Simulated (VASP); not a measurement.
## NaH2: single point with PBE

Crystal: NaH2.

```
Na H
1.0
     2.72209    0.00000    0.00000
    -1.36104    2.35739    0.00000
     0.00000    0.00000   12.14736
Na H
2 4
Direct
  0.66667 0.33333 0.34202
  0.66667 0.33333 0.65798
  0.00000 0.00000 0.82120
  0.66667 0.33333 0.00000
  0.00000 0.00000 0.17880
  0.00000 0.00000 0.50000
```

The cell was generated, and may not be a known phase.

```yaml
Program: VASP 6.6.1
Task: single point
Functional: PBE
Potentials_or_basis: VASP PAW PBE potentials, release 64 (Na_pv, H)
Cutoff: 500 eV
k_mesh: 9 × 9 × 2
Occupations: gaussian, width 0.1 eV
Spin: no spin polarisation
```

* Pressure: -0.4 GPa
* Largest force: 0.692 eV/Å
* Band gap on the k mesh: zero (bands 9 and 10 overlap by 2.81 eV)

Forces on the atoms (eV/Å):
```
Na   0.000  0.000  0.090
Na   0.000  0.000 -0.090
H    0.000  0.000 -0.692
H    0.000  0.000  0.000
H    0.000  0.000  0.692
H    0.000  0.000  0.000
```

Stress tensor (GPa, compression positive):
```
  8.47   0.00   0.00
  0.00   8.47   0.00
  0.00   0.00 -18.01
```

Levels at points of the mesh, in eV from the Fermi level:
| k point | band 5 | band 6 | band 7 | band 8 | band 9 | band 10 | band 11 | band 12 | band 13 | band 14 |
| --- | --- | --- | --- | --- | --- | --- | --- | --- | --- | --- |
| (0.00, 0.00, 0.00) | -24.54 | -24.54 | -5.08 | -4.09 | -3.94 | -1.78 | 0.35 | 3.10 | 6.43 | 10.77 |
| (0.00, 0.00, 0.50) | -24.54 | -24.54 | -5.03 | -4.43 | -3.49 | -2.10 | 0.82 | 2.53 | 7.53 | 8.69 |

Run time: 22 s on 1 thread of Intel Xeon 8481C (shared host), peak memory 0.18 GiB.

Caveat: the stress differs along the axes, from -18 to 8 GPa.
